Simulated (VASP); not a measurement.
# As in VASP: single point with revPBE+D3(BJ)

Aim: the single point of As with revPBE+D3(BJ).

All numbers are computed with VASP 6.6.1; they aren't measurements. Logs are shortened: lines on timing, memory, paths and dates and some standing lists are left out, and cuts for length are marked.

**1. The cell of the first run**

The cell holds a slab with vacuum, 6 atoms: a = 6.175 Å, b = 6.175 Å, c = 23.377 Å, α = 90.00°, β = 90.00°, γ = 120.00°.

**2. Single point, revPBE+D3(BJ)**

INCAR reads:

```
PREC = Accurate
ENCUT = 400
EDIFF = 1E-6
ISMEAR = 0
SIGMA = 0.04
LREAL = F
LASPH = T
NELM = 120
ALGO = Normal
ISIF = 2
LWAVE = F
LCHARG = F
LDIPOL = T
IDIPOL = 3
DIPOL = 0.5 0.5 0.653
GGA = RE
IVDW = 12
NBANDS = 24
GGA_COMPAT = F
NELMDL = -8
```

KPOINTS reads:

```
regular mesh
0
Gamma
  6 6 1
```

POSCAR reads:

```
As
1.0
   -0.0000000286      6.1748587849      0.0000000000
   -5.3475845582     -3.0874294172      0.0000000000
    0.0000000000      0.0000000000     23.3768068543
As
6
Direct
    0.3333333333      0.1666666667      0.6194939953
    0.0000000000      0.5000000000      0.6206864721
    0.6666666667      0.8333333333      0.6276765418
    0.0151405184      0.8356724285      0.6843391032
    0.6643275715      0.1794680899      0.6843391032
    0.3205319101      0.4848594816      0.6843391032
```

Potentials or basis: VASP PAW PBE potentials, release 64 (As).

Run with:

```sh
$ cat potpaw_PBE.64/As/POTCAR > POTCAR
$ mpirun -np 1 vasp_std > vasp.out
```

OUTCAR:

```text
PREC = Accurate
   ENCUT = 400
   EDIFF = 1E-6
   ISMEAR = 0
   LREAL = F
   LASPH = T
   NELM = 120
   ISIF = 2
   GGA = RE
   IVDW = 12
   NELMDL = -8
 IVDW          = 12

 ion  position               nearest neighbor table
   1  0.333  0.167  0.619-   6 2.51   4 2.51   5 2.51
   2  0.000  0.500  0.621-   4 2.52   6 2.52   5 2.52
   3  0.667  0.833  0.628-   4 2.52   6 2.52   5 2.52
   4  0.015  0.836  0.684-   1 2.51   2 2.52   3 2.52
   5  0.664  0.179  0.684-   1 2.51   2 2.52   3 2.52
   6  0.321  0.485  0.684-   1 2.51   2 2.52   3 2.52

  LATTYP: Found a hexagonal cell.
 ALAT       =     6.1748587849
 C/A-ratio  =     3.7858042862

  Lattice vectors:

 A1 = (  -0.0000000286,   6.1748587849,   0.0000000000)
 A2 = (  -5.3475845582,  -3.0874294172,   0.0000000000)
 A3 = (   0.0000000000,   0.0000000000,  23.3768068543)

Analysis of symmetry for initial positions (statically):
=====================================================================
 Subroutine PRICEL returns:
 Original cell was already a primitive cell.

 Routine SETGRP: Setting up the symmetry group for a
 hexagonal supercell.

 Subroutine GETGRP returns: Found  3 space group operations
 (whereof  1 operations were pure point group operations)
 out of a pool of 24 trial point group operations.

The static configuration has the point symmetry C_1 .
 The point group associated with its full space group is C_3 .

Analysis of symmetry for dynamics (positions and initial velocities):
=====================================================================
 Subroutine PRICEL returns:
 Original cell was already a primitive cell.

 Routine SETGRP: Setting up the symmetry group for a
 hexagonal supercell.

 Subroutine GETGRP returns: Found  3 space group operations
 (whereof  1 operations were pure point group operations)
 out of a pool of 24 trial point group operations.

The dynamic configuration has the point symmetry C_1 .
 The point group associated with its full space group is C_3 .

 Subroutine INISYM returns: Found  3 space group operations
 (whereof  1 operations are pure point group operations),
 and found     1 'primitive' translations

----------------------------------------------------------------------------------------

                                     Primitive cell

  volume of cell :     771.9157

  direct lattice vectors                    reciprocal lattice vectors
    -0.000000029  6.174858785  0.000000000    -0.093500158  0.161947023  0.000000000
    -5.347584558 -3.087429417  0.000000000    -0.187000315 -0.000000001  0.000000000
     0.000000000  0.000000000 23.376806854     0.000000000  0.000000000  0.042777442

  length of vectors
     6.174858785  6.174858785 23.376806854     0.187000315  0.187000315  0.042777442

  position of ions in fractional coordinates (direct lattice)
     0.333333333  0.166666667  0.619493995
     0.000000000  0.500000000  0.620686472
     0.666666667  0.833333333  0.627676542
     0.015140518  0.835672428  0.684339103
     0.664327572  0.179468090  0.684339103
     0.320531910  0.484859482  0.684339103

  ion indices of the primitive-cell ions
   primitive index   ion index
                 1           1
                 2           2
                 3           3
                 4           4
                 5           5
                 6           6

----------------------------------------------------------------------------------------

 KPOINTS: regular mesh

Automatic generation of k-mesh.
 Grid dimensions read from file:
 generate k-points for:    6    6    1

 Generating k-lattice:

  Cartesian coordinates                     Fractional coordinates (reciprocal lattice)
    -0.015583360  0.026991170  0.000000000     0.166666667  0.000000000  0.000000000
    -0.031166719 -0.000000000  0.000000000    -0.000000000  0.166666667  0.000000000
     0.000000000  0.000000000  0.042777442     0.000000000  0.000000000  1.000000000

  Length of vectors
     0.031166719  0.031166719  0.042777442

  Shift w.r.t. Gamma in fractional coordinates (k-lattice)
     0.000000000  0.000000000  0.000000000

 Subroutine IBZKPT returns following result:
 ===========================================

 Found      8 irreducible k-points:

 Following reciprocal coordinates:
            Coordinates               Weight
  0.000000  0.000000  0.000000      1.000000
  0.166667  0.000000  0.000000      6.000000
  0.333333 -0.000000  0.000000      6.000000
  0.500000  0.000000  0.000000      3.000000
  0.166667  0.166667  0.000000      6.000000
  0.333333  0.166667  0.000000      6.000000
 -0.333333  0.500000  0.000000      6.000000
  0.333333  0.333333  0.000000      2.000000
   k-points           NKPTS =      8   k-points in BZ     NKDIM =      8   number of bands    NBANDS=     24
   number of dos      NEDOS =    301   number of ions     NIONS =      6
   total plane-waves  NPLWV = 256000
   dimension x,y,z NGX =    40 NGY =   40 NGZ =  160
   dimension x,y,z NGXF=    80 NGYF=   80 NGZF=  320
   ions per type =               6
   NGX,Y,Z   is equivalent  to a cutoff of  10.77, 10.77, 11.38 a.u.
   NGXF,Y,Z  is equivalent  to a cutoff of  21.54, 21.54, 22.76 a.u.
 SYSTEM =  unknown system
   PREC   = accura    normal or accurate (medium, high low for compatibility)
   ISTART =      0    job   : 0-new  1-cont  2-samecut
   ICHARG =      2    charge: 1-file 2-atom 10-const
   ISPIN  =      1    spin polarized calculation?
   LNONCOLLINEAR =      F non collinear calculations
   LSORBIT =      F    spin-orbit coupling
   LASPH  =      T    aspherical Exc in radial PAW
   ENCUT  =  400.0 eV  29.40 Ry    5.42 a.u.  10.07 10.07 38.12*2*pi/ulx,y,z
   NELM   =    120;   NELMIN=  2; NELMDL= -8     # of ELM steps
   EDIFF  = 0.1E-05   stopping-criterion for ELM
   LREAL  =      F    real-space projection
   EDIFFG = 0.1E-04   stopping-criterion for IOM
   NSW    =      0    number of steps for IOM
   IBRION =     -1    ionic relax: 0-MD 1-quasi-New 2-CG
   NFREE  =      0    steps in history (QN), initial steepest desc. (CG)
   ISIF   =      2    stress and relaxation
   ISYM   =      2    0-nonsym 1-usesym 2-fastsym
   POTIM  = 0.5000    time-step for ionic-motion
   TEBEG  =    0.0;   TEEND  =   0.0 temperature during run
   PSTRESS=    0.0 pullay stress
   NELECT =      30.0000    total number of electrons
   NUPDOWN=      -1.0000    fix difference up-down
   EMIN   =  10.00;   EMAX   =-10.00  energy-range for DOS
   EFERMI =   0.00;   METHOD = LEGACY
   ISMEAR =     0;   SIGMA  =   0.04  broadening in eV -4-tet -1-fermi 0-gaus
   EFERMI_NEDOS =   21; number of points for ismear=-14 and -15
   IALGO  =     38    algorithm
   IMIX   =      4    mixing-type and parameters
     AMIX     =   0.40;   BMIX     =  1.00
     AMIX_MAG =   1.60;   BMIX_MAG =  1.00
  volume/ion in A,a.u.               =     128.65       868.19
  Fermi-wavevector in a.u.,A,eV,Ry     =   0.554530  1.047910  4.183844  0.307504
  Thomas-Fermi vector in A             =   1.587876
   LORBIT       =      0    0 simple, 1 ext, 2 COOP (PROOUT), +10 PAW based schemes
   GGA     = RE    functional components
   LHFCALC =     F    Hartree Fock is set to
   AEXX    =    0.0000 exact exchange contribution
   IVDW    =    12    specifies the selected vdW correction
   LEPSILON=     F    determine dielectric tensor
   LRPA    =     F    only Hartree local field effects (RPA)
 non-spin polarized calculation
 Gauss-broadening in eV      SIGMA  =   0.04
  energy-cutoff  :      400.00
  volume of cell :      771.92
 maximum number of plane-waves:     14052
   NGX = 21   NGY = 21   NGZ = 77

 dipolmoment           0.000000      0.000000      0.000017 electrons x Angstroem

 number of electron      30.0000001 magnetization

 dipolmoment           0.000000      0.000000     -0.000054 electrons x Angstroem

 Free energy of the ion-electron system (eV)
  ---------------------------------------------------
  ext. energy  EPLUGINS =         0.00000000
  ---------------------------------------------------
  free energy    TOTEN  =       -26.42803882 eV

  energy without entropy =      -26.42803882  energy(sigma->0) =      -26.42803882

 E-fermi :  -3.0589     XC(G=0):  -2.2623

 val. band max:       -3.2906574557   @ k =   0.0000   0.0000   0.0000
 cond. band min:      -1.9312770456   @ k =   0.3333   0.3333   0.0000
 fundamental gap:      1.3593804101
 Fermi energy:        -3.0589389075

 k-point     1 :       0.0000    0.0000    0.0000
  band No.  band energies     occupation
      1     -17.0083      2.00000
      2     -13.4277      2.00000
      3     -13.3816      2.00000
      4     -13.3816      2.00000
      5     -13.3434      2.00000
      6     -10.9069      2.00000
[... 16 lines left out ...]
     23       0.8983      0.00000
     24       0.9806      0.00000

 k-point     2 :       0.1667    0.0000    0.0000
  band No.  band energies     occupation
      1     -16.8826      2.00000
      2     -14.2193      2.00000
      3     -13.9881      2.00000
      4     -12.8438      2.00000
      5     -12.5897      2.00000
      6     -10.8762      2.00000
[... 16 lines left out ...]
     23       0.7417      0.00000
     24       1.2039      0.00000

 k-point     3 :       0.3333   -0.0000    0.0000
  band No.  band energies     occupation
      1     -16.5108      2.00000
      2     -15.1116      2.00000
      3     -14.3707      2.00000
      4     -12.6312      2.00000
      5     -11.7404      2.00000
      6     -10.8563      2.00000
[... 16 lines left out ...]
     23       1.0750      0.00000
     24       1.3325      0.00000
[... 82 lines left out ...]
 k-point     7 :      -0.3333    0.5000    0.0000
  band No.  band energies     occupation
      1     -16.1500      2.00000
      2     -15.4494      2.00000
      3     -14.8562      2.00000
      4     -12.1595      2.00000
      5     -11.4872      2.00000
      6     -10.9695      2.00000
[... 16 lines left out ...]
     23       0.8450      0.00000
     24       1.0938      0.00000

 k-point     8 :       0.3333    0.3333    0.0000
  band No.  band energies     occupation
      1     -15.6390      2.00000
      2     -15.6065      2.00000
      3     -15.4537      2.00000
      4     -11.4595      2.00000
      5     -11.4416      2.00000
      6     -11.3719      2.00000
[... 16 lines left out ...]
     23       1.0855      0.00000
     24       1.0945      0.00000

------------------------ aborting loop because EDIFF is reached ----------------------------------------

 vacuum level on the upper side and lower side of the slab       (xc-potential included)        -0.016        -0.015

 Edisp (eV)   -2.59094

 E8    (eV) :    -1.8612

  FORCE on cell =-STRESS in cart. coord.  units (eV):
  Direction    XX          YY          ZZ          XY          YZ          ZX
  --------------------------------------------------------------------------------------
  -------------------------------------------------------------------------------------
  Total      -0.63980    -0.63980    -1.99674    -0.00000     0.00000    -0.00000
  in kB      -1.32796    -1.32796    -4.14440    -0.00000     0.00000    -0.00000
  external pressure =       -2.27 kB  Pullay stress =        0.00 kB

 VOLUME and BASIS-vectors are now :
 -----------------------------------------------------------------------------
  energy-cutoff  :      400.00
  volume of cell :      771.92
      direct lattice vectors                 reciprocal lattice vectors
    -0.000000029  6.174858785  0.000000000    -0.093500158  0.161947023  0.000000000
    -5.347584558 -3.087429417  0.000000000    -0.187000315 -0.000000001  0.000000000
     0.000000000  0.000000000 23.376806854     0.000000000  0.000000000  0.042777442

 POSITION                                       TOTAL-FORCE (eV/Angst)
 -----------------------------------------------------------------------------------
     -0.89126      1.54371     14.48179         0.000000      0.000000      0.556609
     -2.67379     -1.54371     14.50967         0.000000      0.000000      0.519297
     -4.45632      1.54371     14.67307        -0.000000      0.000000      0.270678
     -4.46883     -2.48659     15.99766         0.027971     -0.165685     -0.448861
     -0.95972      3.54803     15.99766         0.129502      0.107066     -0.448861
     -2.59283      0.48227     15.99766        -0.157473      0.058619     -0.448861
 -----------------------------------------------------------------------------------
    total drift:                               -0.000000     -0.000000      0.000211

  FREE ENERGIE OF THE ION-ELECTRON SYSTEM (eV)
  ---------------------------------------------------
  free  energy   TOTEN  =       -29.0189804526 eV

  energy  without entropy=      -29.0189804526  energy(sigma->0) =      -29.01898045

 vacuum level on the upper side and lower side of the slab         1.602         1.603
```

Run time: 4.3 min. Hardware: 1 thread of Intel Xeon 8481C, shared host; peak memory 0.57 GiB.

What came out:

```
Free energy                : -29.0190 eV
Largest force              : 0.557 eV/Å
Band gap on the k mesh     : 1.36 eV
Dispersion energy per atom : -0.432 eV
```

Forces on the atoms (eV/Å):
```
As   0.000  0.000  0.557
As   0.000  0.000  0.519
As   0.000  0.000  0.271
As   0.028 -0.166 -0.449
As   0.130  0.107 -0.449
As  -0.157  0.059 -0.449
```

Levels at points of the mesh, in eV from the valence-band top:
| k point | band 12 | band 13 | band 14 | band 15 | band 16 | band 17 | band 18 | band 19 |
| --- | --- | --- | --- | --- | --- | --- | --- | --- |
| (0.00, 0.00, 0.00) | -2.10 | -1.02 | 0.00 | 0.00 | 1.59 | 1.59 | 2.01 | 3.36 |
| (0.50, 0.00, 0.00) | -1.96 | -1.94 | -0.93 | -0.66 | 1.81 | 2.45 | 2.53 | 2.70 |

Caveat: the PAW data sets were made with another functional, which shifts forces and pressure a little.
